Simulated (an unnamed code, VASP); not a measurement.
SrO in VASP and in the unnamed code

```xyz
2
Lattice="0.0000 2.5974 2.5974 2.5974 0.0000 2.5974 2.5974 2.5974 0.0000" Properties=species:S:1:pos:R:3 pbc="T T T"
Sr    0.0000    0.0000    0.0000
O     2.5974    2.5974    2.5974
```

Alike in both runs: task single point; functional PBE; k mesh 13 × 13 × 13; occupations fermi-dirac, width 0.03 eV; no spin polarisation.

```csv
,VASP,unnamed code
version,VASP 6.6.1,unnamed code
potentials or method,"VASP PAW PBE potentials, release 64 (Sr_sv, O), cutoff 600 eV","all-electron LAPW, scalar-relativistic"
```

The unnamed code gave:

```
gap on the k mesh at the Fermi level (eV) : 3.35
pressure (GPa)                            : 0.0
```

**Question.** Estimate VASP's values.

**Answer.** gap on the k mesh at the Fermi level (eV): 3.31; pressure (GPa): 0.4.

The unnamed code ran all-electron here, and VASP with PAW potentials.
